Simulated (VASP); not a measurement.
# Zn25O24 (a cell with a defect) in VASP: a series of runs

Runs on Zn25O24 (a cell with a defect). Level: PBE. Tasks: single point.

Everything below comes from runs of VASP 6.6.1. Logs are shortened: lines on timing, memory, paths and dates and some standing lists are left out, and cuts for length are marked.

**1. The cell of the first run**

The cell holds a defect, 49 atoms: a = 8.428 Å, b = 8.428 Å, c = 8.428 Å, α = 84.74°, β = 84.74°, γ = 84.74°.

**2. Single point, PBE (with an interstitial atom, then relaxed in part)**

The input, INCAR:

```
  PREC = Accurate
  ENCUT = 520
  EDIFF = 1E-6
  ISMEAR = 0
  SIGMA = 0.01
  LREAL = Auto
  LASPH = True
  NELM = 80
  ALGO = Normal
  ISIF = 2
  LWAVE = False
  LCHARG = False
  GGA = PE
  NBANDS = 252
  LUSENCCL = False
```

The input, KPOINTS:

```
Automatic mesh
0
Gamma
  2 2 2
  0.5 0.5 0.5
```

The input, POSCAR:

```
Zn25O24
1.0
   -3.2793907958      5.6800714764      5.2932332175
   -3.2793907959     -5.6800714763      5.2932332175
    6.5587815918     -0.0000000001      5.2932332175
Zn O
25 24
Direct
    0.3353807998      0.6660161851      0.5056308218
    0.6660161851      0.5056308218      0.3353807998
   -0.0008158618      0.8321025083      0.6703277601
    0.1667206160      0.4900260948      0.8297482266
    0.4900260948      0.8297482266      0.1667206160
    0.1726219285     -0.0032985304      0.3539196400
    0.5056308218      0.3353807998      0.6660161851
    0.8321025083      0.6703277601     -0.0008158618
    0.8297482266      0.1667206160      0.4900260948
    0.3539196400      0.1726219285     -0.0032985304
    0.6703277601     -0.0008158618      0.8321025083
   -0.0032985304      0.3539196400      0.1726219285
    0.3397552860      0.4957039289      0.1714003372
    0.6744513166      0.3349712369      0.0004956031
    0.0004956031      0.6744513166      0.3349712369
    0.1714003372      0.3397552860      0.4957039289
    0.5077286541      0.6630794831      0.8338773722
    0.1745473254      0.7988480223     -0.0114336388
    0.4957039289      0.1714003372      0.3397552860
    0.8338773722      0.5077286541      0.6630794831
    0.7988480223     -0.0114336388      0.1745473254
    0.3349712369      0.0004956031      0.6744513166
    0.6630794831      0.8338773722      0.5077286541
   -0.0114336388      0.1745473254      0.7988480223
    0.0632176755      0.0632176755      0.0632176755
    0.4578309511      0.7931661614      0.6333421595
    0.7931661614      0.6333421595      0.4578309511
    0.1246354862      0.9613244420      0.8009523099
    0.3028748621      0.6058963072      0.9566220202
    0.6058963072      0.9566220202      0.3028748621
    0.2924275471      0.1292139085      0.4685287885
    0.6333421595      0.4578309511      0.7931661614
    0.9613244420      0.8009523099      0.1246354862
    0.9566220202      0.3028748621      0.6058963072
    0.4685287885      0.2924275471      0.1292139085
    0.8009523099      0.1246354862      0.9613244420
    0.1292139085      0.4685287885      0.2924275471
    0.4572219399      0.6270929143      0.2966395819
    0.7912910802      0.4664004840      0.1277538000
    0.1277538000      0.7912910802      0.4664004840
    0.2966395819      0.4572219399      0.6270929143
    0.6245881529      0.7964441412      0.9631246879
    0.2819240626      0.9630744100      0.1245314545
    0.6270929143      0.2966395819      0.4572219399
    0.9631246879      0.6245881529      0.7964441412
    0.9630744100      0.1245314545      0.2819240626
    0.4664004840      0.1277538000      0.7912910802
    0.7964441412      0.9631246879      0.6245881529
    0.1245314545      0.2819240626      0.9630744100
```

Potentials or basis: VASP PAW PBE potentials, release 64 (Zn, O).

Run with:

```
> cat potpaw_PBE.64/Zn/POTCAR potpaw_PBE.64/O/POTCAR > POTCAR
> mpirun -np 1 vasp_std > vasp.out
```

OUTCAR:

```text
PREC = Accurate
   ENCUT = 520
   EDIFF = 1E-6
   ISMEAR = 0
   LREAL = Auto
   LASPH = True
   NELM = 80
   ISIF = 2
   GGA = PE

 ion  position               nearest neighbor table
   1  0.335  0.666  0.506-  41 1.99  38 1.99  40 2.00  26 2.00
   2  0.666  0.506  0.335-  38 1.99  44 1.99  39 2.00  27 2.00
   3  0.999  0.832  0.670-  40 1.99  45 1.99  48 2.00  28 2.04
   4  0.167  0.490  0.830-  41 1.97  45 2.00  29 2.01  49 2.04  18 3.04
   5  0.490  0.830  0.167-  38 1.97  42 2.00  30 2.01  43 2.04  21 3.04
   6  0.173  0.997  0.354-  31 1.95  40 1.95  46 2.09  43 2.10  25 2.69
   7  0.506  0.335  0.666-  44 1.99  41 1.99  47 2.00  32 2.00
   8  0.832  0.670  0.999-  39 1.99  42 1.99  45 2.00  33 2.04
   9  0.830  0.167  0.490-  44 1.97  48 2.00  34 2.01  46 2.04  24 3.04
  10  0.354  0.173  0.997-  35 1.95  47 1.95  43 2.09  49 2.10  25 2.69
  11  0.670  0.999  0.832-  47 1.99  48 1.99  42 2.00  36 2.04
  12  0.997  0.354  0.173-  37 1.95  39 1.95  49 2.09  46 2.10  25 2.69
  13  0.340  0.496  0.171-  38 1.98  35 1.98  37 1.99  29 1.99
  14  0.674  0.335  0.000-  39 1.99  32 1.99  35 2.00  36 2.02
  15  0.000  0.674  0.335-  40 1.99  27 1.99  37 2.00  33 2.02
  16  0.171  0.340  0.496-  41 1.98  37 1.98  31 1.99  34 1.99
  17  0.508  0.663  0.834-  32 1.98  26 1.99  29 2.00  42 2.01
  18  0.175  0.799  0.989-  29 1.90  33 2.04  28 2.04  43 2.18  25 2.45   4 3.04
  19  0.496  0.171  0.340-  44 1.98  31 1.98  35 1.99  30 1.99
  20  0.834  0.508  0.663-  27 1.98  32 1.99  34 2.00  45 2.01
  21  0.799  0.989  0.175-  30 1.90  36 2.04  33 2.04  46 2.18  25 2.45   5 3.04
  22  0.335  0.000  0.674-  47 1.99  26 1.99  31 2.00  28 2.02
  23  0.663  0.834  0.508-  26 1.98  27 1.99  30 2.00  48 2.01
  24  0.989  0.175  0.799-  34 1.90  28 2.04  36 2.04  49 2.18  25 2.45   9 3.04
  25  0.063  0.063  0.063-  49 2.05  43 2.05  46 2.05  33 2.44  36 2.44  28 2.44  21 2.45  24 2.45
                            18 2.45  10 2.69  12 2.69   6 2.69
  26  0.458  0.793  0.633-  23 1.98  17 1.99  22 1.99   1 2.00
  27  0.793  0.633  0.458-  20 1.98  23 1.99  15 1.99   2 2.00
  28  0.125  0.961  0.801-  22 2.02   3 2.04  24 2.04  18 2.04  25 2.44
  29  0.303  0.606  0.957-  18 1.90  13 1.99  17 2.00   4 2.01
  30  0.606  0.957  0.303-  21 1.90  19 1.99  23 2.00   5 2.01
  31  0.292  0.129  0.469-   6 1.95  19 1.98  16 1.99  22 2.00
  32  0.633  0.458  0.793-  17 1.98  20 1.99  14 1.99   7 2.00
  33  0.961  0.801  0.125-  15 2.02   8 2.04  18 2.04  21 2.04  25 2.44
  34  0.957  0.303  0.606-  24 1.90  16 1.99  20 2.00   9 2.01
  35  0.469  0.292  0.129-  10 1.95  13 1.98  19 1.99  14 2.00
  36  0.801  0.125  0.961-  14 2.02  11 2.04  21 2.04  24 2.04  25 2.44
  37  0.129  0.469  0.292-  12 1.95  16 1.98  13 1.99  15 2.00
  38  0.457  0.627  0.297-   5 1.97  13 1.98   2 1.99   1 1.99
  39  0.791  0.466  0.128-  12 1.95   8 1.99  14 1.99   2 2.00
  40  0.128  0.791  0.466-   6 1.95   3 1.99  15 1.99   1 2.00
  41  0.297  0.457  0.627-   4 1.97  16 1.98   1 1.99   7 1.99
  42  0.625  0.796  0.963-   8 1.99   5 2.00  11 2.00  17 2.01
  43  0.282  0.963  0.125-   5 2.04  25 2.05  10 2.09   6 2.10  18 2.18
  44  0.627  0.297  0.457-   9 1.97  19 1.98   7 1.99   2 1.99
  45  0.963  0.625  0.796-   3 1.99   4 2.00   8 2.00  20 2.01
  46  0.963  0.125  0.282-   9 2.04  25 2.05   6 2.09  12 2.10  21 2.18
  47  0.466  0.128  0.791-  10 1.95  11 1.99  22 1.99   7 2.00
  48  0.796  0.963  0.625-  11 1.99   9 2.00   3 2.00  23 2.01
  49  0.125  0.282  0.963-   4 2.04  25 2.05  12 2.09  10 2.10  24 2.18

  LATTYP: Found a trigonal (rhomboedric) cell.
 ALAT       =     8.4282817860
 COS(alpha) =     0.0916368598

  Lattice vectors:

 A1 = (  -3.2793907958,   5.6800714764,   5.2932332175)
 A2 = (  -3.2793907959,  -5.6800714763,   5.2932332175)
 A3 = (   6.5587815918,  -0.0000000001,   5.2932332175)

Analysis of symmetry for initial positions (statically):
=====================================================================
 Subroutine PRICEL returns:
 Original cell was already a primitive cell.

 Routine SETGRP: Setting up the symmetry group for a
 trigonal (rhombohedral) supercell.

 Subroutine GETGRP returns: Found  3 space group operations
 (whereof  3 operations were pure point group operations)
 out of a pool of 12 trial point group operations.

The static configuration has the point symmetry C_3 .

Analysis of symmetry for dynamics (positions and initial velocities):
=====================================================================
 Subroutine PRICEL returns:
 Original cell was already a primitive cell.

 Routine SETGRP: Setting up the symmetry group for a
 trigonal (rhombohedral) supercell.

 Subroutine GETGRP returns: Found  3 space group operations
 (whereof  3 operations were pure point group operations)
[... 136 lines left out ...]
    -0.025411224  0.044013531  0.031486742     0.500000000  0.000000000  0.000000000
    -0.025411224 -0.044013531  0.031486742     0.000000000  0.500000000  0.000000000
     0.050822448 -0.000000000  0.031486742     0.000000000  0.000000000  0.500000000

  Length of vectors
     0.059785751  0.059785751  0.059785751

  Shift w.r.t. Gamma in fractional coordinates (k-lattice)
     0.500000000  0.500000000  0.500000000

 Subroutine IBZKPT returns following result:
 ===========================================

 Found      2 irreducible k-points:

 Following reciprocal coordinates:
            Coordinates               Weight
  0.250000  0.250000  0.250000      2.000000
 -0.250000  0.250000  0.250000      6.000000
   k-points           NKPTS =      2   k-points in BZ     NKDIM =      2   number of bands    NBANDS=    252
   number of dos      NEDOS =    301   number of ions     NIONS =     49
   total plane-waves  NPLWV = 262144
   dimension x,y,z NGX =    64 NGY =   64 NGZ =   64
   dimension x,y,z NGXF=   128 NGYF=  128 NGZF=  128
   ions per type =              25  24
   NGX,Y,Z   is equivalent  to a cutoff of  12.62, 12.62, 12.62 a.u.
   NGXF,Y,Z  is equivalent  to a cutoff of  25.25, 25.25, 25.25 a.u.
 SYSTEM =  unknown system
   PREC   = accura    normal or accurate (medium, high low for compatibility)
   ISTART =      0    job   : 0-new  1-cont  2-samecut
   ICHARG =      2    charge: 1-file 2-atom 10-const
   ISPIN  =      1    spin polarized calculation?
   LNONCOLLINEAR =      F non collinear calculations
   LSORBIT =      F    spin-orbit coupling
   LASPH  =      T    aspherical Exc in radial PAW
   ENCUT  =  520.0 eV  38.22 Ry    6.18 a.u.  15.67 15.67 15.67*2*pi/ulx,y,z
   NELM   =     80;   NELMIN=  2; NELMDL= -5     # of ELM steps
   EDIFF  = 0.1E-05   stopping-criterion for ELM
   LREAL  =      T    real-space projection
   EDIFFG = 0.1E-04   stopping-criterion for IOM
   NSW    =      0    number of steps for IOM
   IBRION =     -1    ionic relax: 0-MD 1-quasi-New 2-CG
   NFREE  =      0    steps in history (QN), initial steepest desc. (CG)
   ISIF   =      2    stress and relaxation
   ISYM   =      2    0-nonsym 1-usesym 2-fastsym
   POTIM  = 0.5000    time-step for ionic-motion
   TEBEG  =    0.0;   TEEND  =   0.0 temperature during run
   PSTRESS=    0.0 pullay stress
   NELECT =     444.0000    total number of electrons
   NUPDOWN=      -1.0000    fix difference up-down
   EMIN   =  10.00;   EMAX   =-10.00  energy-range for DOS
   EFERMI =   0.00;   METHOD = LEGACY
   ISMEAR =     0;   SIGMA  =   0.01  broadening in eV -4-tet -1-fermi 0-gaus
   EFERMI_NEDOS =   21; number of points for ismear=-14 and -15
   IALGO  =     38    algorithm
   IMIX   =      4    mixing-type and parameters
     AMIX     =   0.40;   BMIX     =  1.00
     AMIX_MAG =   1.60;   BMIX_MAG =  1.00
  volume/ion in A,a.u.               =      12.07        81.47
  Fermi-wavevector in a.u.,A,eV,Ry     =   1.487748  2.811436 30.115059  2.213394
  Thomas-Fermi vector in A             =   2.600870
   LORBIT       =      0    0 simple, 1 ext, 2 COOP (PROOUT), +10 PAW based schemes
   GGA     = PE    functional components
   LHFCALC =     F    Hartree Fock is set to
   AEXX    =    0.0000 exact exchange contribution
   IVDW    =     0    specifies the selected vdW correction
   LEPSILON=     F    determine dielectric tensor
   LRPA    =     F    only Hartree local field effects (RPA)
 non-spin polarized calculation
 Gauss-broadening in eV      SIGMA  =   0.01
  energy-cutoff  :      520.00
  volume of cell :      591.59
 maximum number of plane-waves:     15929
 NGX is ok and might be reduce to    64

 number of electron     443.9999987 magnetization

 Free energy of the ion-electron system (eV)
  ---------------------------------------------------
  ext. energy  EPLUGINS =         0.00000000
  ---------------------------------------------------
  free energy    TOTEN  =      -212.43885201 eV

  energy without entropy =     -212.43885201  energy(sigma->0) =     -212.43885201

 E-fermi :   2.9450     XC(G=0): -10.9109

 val. band max:        2.8625261844   @ k =  -0.2500   0.2500   0.2500
 cond. band min:       4.1825825416   @ k =  -0.2500   0.2500   0.2500
 fundamental gap:      1.3200563572
 Fermi energy:         2.9449676049

 k-point     1 :       0.2500    0.2500    0.2500
  band No.  band energies     occupation
      1     -16.8378      2.00000
      2     -16.5539      2.00000
      3     -16.5529      2.00000
      4     -16.4735      2.00000
      5     -16.4097      2.00000
      6     -16.3377      2.00000
[... 226 lines left out ...]
    233       6.2812      0.00000
    234       6.4430      0.00000

 k-point     2 :      -0.2500    0.2500    0.2500
  band No.  band energies     occupation
      1     -16.8239      2.00000
      2     -16.5866      2.00000
      3     -16.5427      2.00000
      4     -16.5091      2.00000
      5     -16.3872      2.00000
      6     -16.3517      2.00000
[... 226 lines left out ...]
    233       6.6130      0.00000
    234       6.7102      0.00000
 [bands above 234 left out]

------------------------ aborting loop because EDIFF is reached ----------------------------------------

  FORCE on cell =-STRESS in cart. coord.  units (eV):
  Direction    XX          YY          ZZ          XY          YZ          ZX
  --------------------------------------------------------------------------------------
  -------------------------------------------------------------------------------------
  Total       17.5090602     17.5090602     18.0444264      0.0000004     -0.0000000      0.0000000
  in kB       47.4191937     47.4191937     48.8691077      0.0000010     -0.0000000      0.0000000
  external PRESSURE =      47.9024984 kB  Pullay stress =       0.0000000 kB

 VOLUME and BASIS-vectors are now :
 -----------------------------------------------------------------------------
  energy-cutoff  :      520.00
  volume of cell :      591.59
      direct lattice vectors                 reciprocal lattice vectors
    -3.279390796  5.680071476  5.293233218    -0.050822448  0.088027061  0.062973483
    -3.279390796 -5.680071476  5.293233218    -0.050822448 -0.088027061  0.062973483
     6.558781592 -0.000000000  5.293233218     0.101644895 -0.000000000  0.062973483

 POSITION                                       TOTAL-FORCE (eV/Angst)
 -----------------------------------------------------------------------------------
      0.03235     -1.87803      7.97705        -0.001354      0.000175      0.001121
     -1.64260      0.91100      7.97705         0.000829      0.001085      0.001121
     -1.60897      0.94904     13.24163         0.002209     -0.003423      0.008214
      3.28841     -1.83640      7.86836         0.013440      0.002341     -0.003717
     -3.23457     -1.92965      7.86836        -0.004693     -0.012810     -0.003717
     -1.51339     -4.68083      8.06288        -0.019209     -0.008839     -0.016239
[... 41 lines left out ...]
     -1.67378     -0.94676     12.61990        -0.003899      0.002605      0.000028
      4.98367     -0.89400      7.24924        -0.030772     -0.020787      0.015627
 -----------------------------------------------------------------------------------
    total drift:                               -0.000000     -0.000001      0.015911

  FREE ENERGIE OF THE ION-ELECTRON SYSTEM (eV)
  ---------------------------------------------------
  free  energy   TOTEN  =      -212.4388520069 eV

  energy  without entropy=     -212.4388520069  energy(sigma->0) =     -212.43885201
```

Run time: 2.4 min. Hardware: 1 × NVIDIA H100 80GB with 1 thread of AMD EPYC 7R13 (Zen 3), shared host; peak memory 1.5 GiB.

Results:

- Free energy: -212.4389 eV
- Pressure: 4.8 GPa
- Largest force: 0.055 eV/Å
- Band gap on the k mesh: 1.32 eV

Forces in eV/Å, atoms in the order of the input:
```
Zn  -0.001  0.000  0.001
Zn   0.001  0.001  0.001
Zn   0.002 -0.003  0.008
Zn   0.013  0.002 -0.004
Zn  -0.005 -0.013 -0.004
Zn  -0.019 -0.009 -0.016
Zn   0.001 -0.001  0.001
Zn  -0.004  0.000  0.008
Zn  -0.009  0.010 -0.004
Zn   0.017 -0.012 -0.016
Zn   0.002  0.004  0.008
Zn   0.002  0.021 -0.016
Zn  -0.002  0.001 -0.002
Zn   0.003  0.008 -0.004
Zn  -0.008 -0.001 -0.004
Zn   0.001 -0.002 -0.002
Zn   0.004 -0.003  0.003
Zn   0.002 -0.024  0.017
Zn   0.002  0.001 -0.002
Zn   0.000  0.005  0.003
Zn  -0.022  0.010  0.017
Zn   0.005 -0.006 -0.004
Zn  -0.005 -0.002  0.003
Zn   0.020  0.014  0.017
Zn   0.000  0.000 -0.046
O    0.000 -0.004 -0.004
O   -0.004  0.002 -0.004
O   -0.004 -0.002 -0.001
O    0.000  0.053 -0.017
O    0.045 -0.027 -0.017
O    0.007  0.003  0.021
O    0.003  0.003 -0.004
O    0.000  0.005 -0.001
O   -0.046 -0.026 -0.017
O   -0.006  0.004  0.021
O    0.004 -0.003 -0.001
O    0.000 -0.008  0.021
O    0.009  0.001 -0.001
O    0.001 -0.016 -0.002
O    0.014  0.009 -0.002
O   -0.005  0.008 -0.001
O    0.000 -0.005  0.000
O   -0.003  0.037  0.016
O   -0.004 -0.008 -0.001
O    0.004  0.002  0.000
O    0.033 -0.016  0.016
O   -0.015  0.007 -0.002
O   -0.004  0.003  0.000
O   -0.031 -0.021  0.016
```

Levels at points of the mesh, in eV from the valence-band top:
```csv
k point,band 218,band 219,band 220,band 221,band 222,band 223,band 224,band 225,band 226,band 227
"(0.25, 0.25, 0.25)",-2.40,-2.34,-1.95,-1.94,-0.17,1.56,1.72,1.84,2.34,2.60
```

Caveat: the cell differs from its parent crystal (with an interstitial atom, then relaxed in part).

(Part 1 of 2 ends here.)
